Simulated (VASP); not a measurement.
# Si4BW (P4/mmm) in VASP: further runs

Runs on Si4BW. Level: PBE. Tasks: single point.

Everything below comes from runs of VASP 6.6.1. Logs are shortened: lines on timing, memory, paths and dates and some standing lists are left out, and cuts for length are marked.

**1. The cell of the first run**

It takes space group P4/mmm (No. 123, tetragonal). The conventional cell has a = 5.572 Å, b = 5.572 Å, c = 3.045 Å, α = 90.00°, β = 90.00°, γ = 90.00°. Within 2.6 Å of Si (site symmetry m2m) lie 1 B at 1.96 Å and 2 W at 2.50 Å. Within 2.6 Å of B (site symmetry 4/mmm) lie 4 Si at 1.96 Å. Within 3.3 Å of W (site symmetry 4/mmm) lie 8 Si at 2.50 Å and 2 W at 3.04 Å.

**2. Single point, PBE**

Contents of INCAR:

```
SYSTEM = Si4BW
PREC = Accurate ; ENCUT = 500
EDIFF = 1E-6 ; ISMEAR = 0
SIGMA = 0.2 ; LREAL = .FALSE.
LASPH = .TRUE. ; NELM = 120
ALGO = Normal ; ISIF = 2
LWAVE = .FALSE. ; LCHARG = .FALSE.
GGA = PE ; NBANDS = 45
GGA_COMPAT = .FALSE.
```

Contents of KPOINTS:

```
Automatic mesh
0
G
  8 4 2
  0 0 0
```

Contents of POSCAR:

```
Si4BW
1.0
    0.0000000000      0.0000000000     -3.0446155385
    0.0000000000     -5.5715556863      0.0000000000
  -11.1431113725      0.0000000000      0.0000000000
Si B W
8 2 2
Direct
    0.0000000000      0.7482668455      0.8741334227
    1.0000000000      0.7482668455      0.3741334227
    1.0000000000      0.2517331545      0.6258665773
    1.0000000000      0.2517331545      0.1258665773
    1.0000000000      0.7482668455      0.6258665773
    1.0000000000      0.7482668455      0.1258665773
    0.0000000000      0.2517331545      0.8741334227
    1.0000000000      0.2517331545      0.3741334227
    1.0000000000      0.5000000000      0.7500000000
    1.0000000000      0.5000000000      0.2500000000
    0.5000000000      1.0000000000      0.5000000000
    0.5000000000      1.0000000000      0.0000000000
```

Potentials or basis: VASP PAW PBE potentials, release 64 (Si, B, W_sv).

Started as:

```console
cat potpaw_PBE.64/Si/POTCAR potpaw_PBE.64/B/POTCAR potpaw_PBE.64/W_sv/POTCAR > POTCAR
mpirun -np 1 vasp_std > vasp.out
```

OUTCAR:

```text
SYSTEM = Si4BW
   PREC = Accurate
   ENCUT = 500
   EDIFF = 1E-6
   ISMEAR = 0
   LREAL = .FALSE.
   LASPH = .TRUE.
   NELM = 120
   ISIF = 2
   GGA = PE

 ion  position               nearest neighbor table
   1  0.000  0.748  0.874-   9 1.96  12 2.50  12 2.50   5 2.77   7 2.77   7 2.81   6 2.81
   2  0.000  0.748  0.374-  10 1.96  11 2.50  11 2.50   6 2.77   8 2.77   8 2.81   5 2.81
   3  0.000  0.252  0.626-   9 1.96  11 2.50  11 2.50   7 2.77   5 2.77   5 2.81   8 2.81
   4  0.000  0.252  0.126-  10 1.96  12 2.50  12 2.50   8 2.77   6 2.77   6 2.81   7 2.81
   5  0.000  0.748  0.626-   9 1.96  11 2.50  11 2.50   1 2.77   3 2.77   3 2.81   2 2.81
   6  0.000  0.748  0.126-  10 1.96  12 2.50  12 2.50   2 2.77   4 2.77   4 2.81   1 2.81
   7  0.000  0.252  0.874-   9 1.96  12 2.50  12 2.50   3 2.77   1 2.77   1 2.81   4 2.81
   8  0.000  0.252  0.374-  10 1.96  11 2.50  11 2.50   4 2.77   2 2.77   2 2.81   3 2.81
   9  0.000  0.500  0.750-   1 1.96   3 1.96   5 1.96   7 1.96
  10  0.000  0.500  0.250-   2 1.96   4 1.96   6 1.96   8 1.96
  11  0.500  0.000  0.500-   2 2.50   3 2.50   5 2.50   8 2.50   2 2.50   3 2.50   5 2.50   8 2.50

  12  0.500  0.000  0.000-   1 2.50   4 2.50   6 2.50   7 2.50   1 2.50   4 2.50   6 2.50   7 2.50

  LATTYP: Found a simple orthorhombic cell.
 ALAT       =     3.0446155385
 B/A-ratio  =     1.8299701936
 C/A-ratio  =     3.6599403871

  Lattice vectors:

 A1 = (   0.0000000000,   0.0000000000,  -3.0446155385)
 A2 = (   0.0000000000,  -5.5715556863,   0.0000000000)
 A3 = ( -11.1431113725,   0.0000000000,   0.0000000000)

Analysis of symmetry for initial positions (statically):
=====================================================================
 Subroutine PRICEL returns following result:

  LATTYP: Found a simple tetragonal cell.
 ALAT       =     5.5715556863
 C/A-ratio  =     0.5464569879

  Lattice vectors:

 A1 = (   0.0000000000,  -5.5715556863,   0.0000000000)
 A2 = (  -5.5715556862,   0.0000000000,   0.0000000000)
 A3 = (   0.0000000000,   0.0000000000,  -3.0446155385)

   2 primitive cells build up your supercell.

 Routine SETGRP: Setting up the symmetry group for a
 simple orthorhombic supercell.

 Subroutine GETGRP returns: Found  8 space group operations
 (whereof  8 operations were pure point group operations)
 out of a pool of  8 trial point group operations.

The static configuration has the point symmetry D_2h.

Analysis of symmetry for dynamics (positions and initial velocities):
=====================================================================
 Subroutine PRICEL returns following result:

  LATTYP: Found a simple tetragonal cell.
 ALAT       =     5.5715556863
 C/A-ratio  =     0.5464569879

  Lattice vectors:

 A1 = (   0.0000000000,  -5.5715556863,   0.0000000000)
 A2 = (  -5.5715556862,   0.0000000000,   0.0000000000)
 A3 = (   0.0000000000,   0.0000000000,  -3.0446155385)

   2 primitive cells build up your supercell.

 Routine SETGRP: Setting up the symmetry group for a
 simple orthorhombic supercell.

 Subroutine GETGRP returns: Found  8 space group operations
 (whereof  8 operations were pure point group operations)
 out of a pool of  8 trial point group operations.

The dynamic configuration has the point symmetry D_2h.

 Subroutine INISYM returns: Found  8 space group operations
 (whereof  8 operations are pure point group operations),
 and found     2 'primitive' translations

----------------------------------------------------------------------------------------

                                     Primitive cell

  volume of cell :      94.5117

  direct lattice vectors                    reciprocal lattice vectors
     0.000000000 -5.571555686  0.000000000     0.000000000 -0.179483084  0.000000000
    -5.571555686  0.000000000  0.000000000    -0.179483084  0.000000000  0.000000000
     0.000000000  0.000000000 -3.044615538     0.000000000  0.000000000 -0.328448695

  length of vectors
     5.571555686  5.571555686  3.044615538     0.179483084  0.179483084  0.328448695

  position of ions in fractional coordinates (direct lattice)
     0.748266845  0.748266845  0.000000000
     0.251733155  0.251733155  0.000000000
     0.748266845  0.251733155  0.000000000
     0.251733155  0.748266845  0.000000000
     0.500000000  0.500000000  0.000000000
     0.000000000  0.000000000  0.500000000

  ion indices of the primitive-cell ions
   primitive index   ion index
                 1           1
                 2           3
                 3           5
                 4           7
                 5           9
                 6          12

----------------------------------------------------------------------------------------

 KPOINTS: Automatic mesh

Automatic generation of k-mesh.
 Grid dimensions read from file:
 generate k-points for:    8    4    2

 Generating k-lattice:

  Cartesian coordinates                     Fractional coordinates (reciprocal lattice)
     0.000000000  0.000000000 -0.041056087     0.125000000  0.000000000  0.000000000
     0.000000000 -0.044870771  0.000000000     0.000000000  0.250000000  0.000000000
    -0.044870771  0.000000000  0.000000000     0.000000000  0.000000000  0.500000000

  Length of vectors
     0.041056087  0.044870771  0.044870771

  Shift w.r.t. Gamma in fractional coordinates (k-lattice)
     0.000000000  0.000000000  0.000000000

 Subroutine IBZKPT returns following result:
 ===========================================

 Found     30 irreducible k-points:

 Following reciprocal coordinates:
            Coordinates               Weight
  0.000000  0.000000  0.000000      1.000000
  0.125000  0.000000  0.000000      2.000000
  0.250000  0.000000  0.000000      2.000000
  0.375000  0.000000  0.000000      2.000000
  0.500000  0.000000  0.000000      1.000000
  0.000000  0.250000  0.000000      2.000000
[... 16 lines left out ...]
  0.250000  0.250000  0.500000      4.000000
  0.375000  0.250000  0.500000      4.000000
 [... further k-points ...]
   k-points           NKPTS =     30   k-points in BZ     NKDIM =     30   number of bands    NBANDS=     45
   number of dos      NEDOS =    301   number of ions     NIONS =     12
   total plane-waves  NPLWV =  84672
   dimension x,y,z NGX =    24 NGY =   42 NGZ =   84
   dimension x,y,z NGXF=    48 NGYF=   84 NGZF=  168
   ions per type =               8   2   2
   NGX,Y,Z   is equivalent  to a cutoff of  13.10, 12.53, 12.53 a.u.
   NGXF,Y,Z  is equivalent  to a cutoff of  26.21, 25.06, 25.06 a.u.
 SYSTEM =  Si4BW
   PREC   = accura    normal or accurate (medium, high low for compatibility)
   ISTART =      0    job   : 0-new  1-cont  2-samecut
   ICHARG =      2    charge: 1-file 2-atom 10-const
   ISPIN  =      1    spin polarized calculation?
   LNONCOLLINEAR =      F non collinear calculations
   LSORBIT =      F    spin-orbit coupling
   LASPH  =      T    aspherical Exc in radial PAW
   ENCUT  =  500.0 eV  36.75 Ry    6.06 a.u.   5.55 10.16 20.32*2*pi/ulx,y,z
   NELM   =    120;   NELMIN=  2; NELMDL= -5     # of ELM steps
   EDIFF  = 0.1E-05   stopping-criterion for ELM
   LREAL  =      F    real-space projection
   EDIFFG = 0.1E-04   stopping-criterion for IOM
   NSW    =      0    number of steps for IOM
   IBRION =     -1    ionic relax: 0-MD 1-quasi-New 2-CG
   NFREE  =      0    steps in history (QN), initial steepest desc. (CG)
   ISIF   =      2    stress and relaxation
   ISYM   =      2    0-nonsym 1-usesym 2-fastsym
   POTIM  = 0.5000    time-step for ionic-motion
   TEBEG  =    0.0;   TEEND  =   0.0 temperature during run
   PSTRESS=    0.0 pullay stress
   NELECT =      66.0000    total number of electrons
   NUPDOWN=      -1.0000    fix difference up-down
   EMIN   =  10.00;   EMAX   =-10.00  energy-range for DOS
   EFERMI =   0.00;   METHOD = LEGACY
   ISMEAR =     0;   SIGMA  =   0.20  broadening in eV -4-tet -1-fermi 0-gaus
   EFERMI_NEDOS =   21; number of points for ismear=-14 and -15
   IALGO  =     38    algorithm
   IMIX   =      4    mixing-type and parameters
     AMIX     =   0.40;   BMIX     =  1.00
     AMIX_MAG =   1.60;   BMIX_MAG =  1.00
  volume/ion in A,a.u.               =      15.75       106.30
  Fermi-wavevector in a.u.,A,eV,Ry     =   1.152792  2.178461 18.081187  1.328930
  Thomas-Fermi vector in A             =   2.289441
   LORBIT       =      0    0 simple, 1 ext, 2 COOP (PROOUT), +10 PAW based schemes
   GGA     = PE    functional components
   LHFCALC =     F    Hartree Fock is set to
   AEXX    =    0.0000 exact exchange contribution
   IVDW    =     0    specifies the selected vdW correction
   LEPSILON=     F    determine dielectric tensor
   LRPA    =     F    only Hartree local field effects (RPA)
 non-spin polarized calculation
 Gauss-broadening in eV      SIGMA  =   0.20
  energy-cutoff  :      500.00
  volume of cell :      189.02
 maximum number of plane-waves:      4840
 NGX is ok and might be reduce to    24

 number of electron      65.9999994 magnetization

 Free energy of the ion-electron system (eV)
  ---------------------------------------------------
  ext. energy  EPLUGINS =         0.00000000
  ---------------------------------------------------
  free energy    TOTEN  =       -76.75938738 eV

  energy without entropy =      -76.65862017  energy(sigma->0) =      -76.70900377

 E-fermi :   7.7170     XC(G=0): -10.7763

 val. band max:        7.7129365490   @ k =   0.1250   0.5000   0.0000
 cond. band min:       7.7517634908   @ k =   0.5000   0.5000   0.0000
 fundamental gap:      0.0388269418
 Fermi energy:         7.7169918442

 k-point     1 :       0.0000    0.0000    0.0000
  band No.  band energies     occupation
      1     -65.5225      2.00000
      2     -65.5225      2.00000
      3     -29.8845      2.00000
      4     -29.8844      2.00000
      5     -29.8844      2.00000
      6     -29.8843      2.00000
[... 37 lines left out ...]
     44      12.9116      0.00000
     45      13.2116      0.00000

 k-point     2 :       0.1250    0.0000    0.0000
  band No.  band energies     occupation
      1     -65.5201      2.00000
      2     -65.5200      2.00000
      3     -29.8776      2.00000
      4     -29.8775      2.00000
      5     -29.8775      2.00000
      6     -29.8775      2.00000
[... 37 lines left out ...]
     44      12.2701      0.00000
     45      12.4321      0.00000

 k-point     3 :       0.2500    0.0000    0.0000
  band No.  band energies     occupation
      1     -65.5141      2.00000
      2     -65.5141      2.00000
      3     -29.9657      2.00000
      4     -29.9657      2.00000
      5     -29.8609      2.00000
      6     -29.8608      2.00000
[... 37 lines left out ...]
     44      12.0048      0.00000
     45      12.0684      0.00000

 k-point     4 :       0.3750    0.0000    0.0000
  band No.  band energies     occupation
      1     -65.5082      2.00000
      2     -65.5082      2.00000
      3     -30.1007      2.00000
      4     -30.1007      2.00000
      5     -29.8442      2.00000
      6     -29.8440      2.00000
[... 901 lines left out ...]
     44      11.6029      0.00000
     45      12.2958      0.00000

 k-point    23 :       0.2500    0.2500    0.5000
  band No.  band energies     occupation
      1     -65.5141      2.00000
      2     -65.5141      2.00000
      3     -29.9657      2.00000
      4     -29.9657      2.00000
      5     -29.8609      2.00000
      6     -29.8609      2.00000
[... 37 lines left out ...]
     44      11.7374      0.00000
     45      11.8138      0.00000

 k-point    24 :       0.3750    0.2500    0.5000
  band No.  band energies     occupation
      1     -65.5082      2.00000
      2     -65.5082      2.00000
      3     -30.1007      2.00000
      4     -30.1007      2.00000
      5     -29.8441      2.00000
      6     -29.8441      2.00000
[... 37 lines left out ...]
     44      10.7863      0.00000
     45      11.4756      0.00000

 [... further k-points ...]
[... 5 lines left out ...]
  --------------------------------------------------------------------------------------
  -------------------------------------------------------------------------------------
  Total       -0.3530166     -0.3529832      0.4448582      0.0000000     -0.0000000      0.0000000
  in kB       -2.9921976     -2.9919146      3.7706546      0.0000000     -0.0000000      0.0000000
  external PRESSURE =      -0.7378192 kB  Pullay stress =       0.0000000 kB

 VOLUME and BASIS-vectors are now :
 -----------------------------------------------------------------------------
  energy-cutoff  :      500.00
  volume of cell :      189.02
      direct lattice vectors                 reciprocal lattice vectors
     0.000000000  0.000000000 -3.044615538     0.000000000  0.000000000 -0.328448695
     0.000000000 -5.571555686  0.000000000     0.000000000 -0.179483084  0.000000000
   -11.143111372  0.000000000  0.000000000    -0.089741542  0.000000000  0.000000000

 POSITION                                       TOTAL-FORCE (eV/Angst)
 -----------------------------------------------------------------------------------
     -9.74057     -4.16901      0.00000         0.011132      0.011133     -0.000000
     -4.16901     -4.16901      0.00000         0.011132      0.011133     -0.000000
     -6.97410     -1.40255      0.00000        -0.011132     -0.011133      0.000000
     -1.40255     -1.40255      0.00000        -0.011132     -0.011133      0.000000
     -6.97410     -4.16901      0.00000        -0.011132      0.011133      0.000000
     -1.40255     -4.16901      0.00000        -0.011132      0.011133     -0.000000
     -9.74057     -1.40255      0.00000         0.011132     -0.011133     -0.000000
     -4.16901     -1.40255      0.00000         0.011132     -0.011133     -0.000000
     -8.35733     -2.78578      0.00000         0.000000     -0.000000      0.000000
     -2.78578     -2.78578      0.00000         0.000000     -0.000000      0.000000
     -5.57156      0.00000     -1.52231         0.000000      0.000000      0.000000
      0.00000      0.00000     -1.52231         0.000000      0.000000      0.000000
 -----------------------------------------------------------------------------------
    total drift:                                0.000000      0.000000     -0.000000

  FREE ENERGIE OF THE ION-ELECTRON SYSTEM (eV)
  ---------------------------------------------------
  free  energy   TOTEN  =       -76.7593873760 eV

  energy  without entropy=      -76.6586201709  energy(sigma->0) =      -76.70900377
```

Wall time 6.2 min (1 thread of Intel Xeon 8481C, shared host); peak memory 0.38 GiB.

What came out:

```yaml
Free_energy: -76.7594 eV
Pressure: -0.1 GPa
Largest_force: 0.016 eV/Å
Band_gap_on_the_k_mesh: zero (bands 33 and 34 overlap by 1.83 eV)
```

Forces in eV/Å, atoms in the order of the input:
```
Si   0.011  0.011  0.000
Si   0.011  0.011  0.000
Si  -0.011 -0.011  0.000
Si  -0.011 -0.011  0.000
Si  -0.011  0.011  0.000
Si  -0.011  0.011  0.000
Si   0.011 -0.011  0.000
Si   0.011 -0.011  0.000
B    0.000  0.000  0.000
B    0.000  0.000  0.000
W    0.000  0.000  0.000
W    0.000  0.000  0.000
```

Stress tensor (GPa, compression positive):
```
-0.30  0.00  0.00
 0.00 -0.30  0.00
 0.00  0.00  0.38
```

Levels at points of the mesh, in eV from the Fermi level:
```csv
k point,band 30,band 31,band 32,band 33,band 34,band 35
"(0.00, 0.00, 0.00)",-0.43,-0.39,0.80,0.93,1.52,1.58
"(0.50, 0.00, 0.00)",-1.75,-1.34,-1.14,-0.78,-0.66,-0.54
"(0.00, 0.50, 0.00)",-0.51,-0.51,-0.39,0.67,0.67,1.16
"(0.50, 0.50, 0.00)",-0.78,-0.66,-0.54,-0.28,0.03,0.25
"(0.00, 0.00, 0.50)",-0.41,-0.06,-0.06,1.16,1.16,1.63
"(0.50, 0.00, 0.50)",-1.80,-1.04,-1.04,-0.61,-0.61,-0.29
"(0.00, 0.50, 0.50)",-0.61,-0.45,-0.45,0.95,0.95,1.37
"(0.50, 0.50, 0.50)",-0.62,-0.39,-0.39,-0.31,-0.31,-0.09
```

Caveat: spin-orbit coupling is left out, which moves the levels of the heavy elements.

(Part 1 of 3 ends here.)

The gap in the log of VASP goes by the Fermi energy; the results here count the filled bands.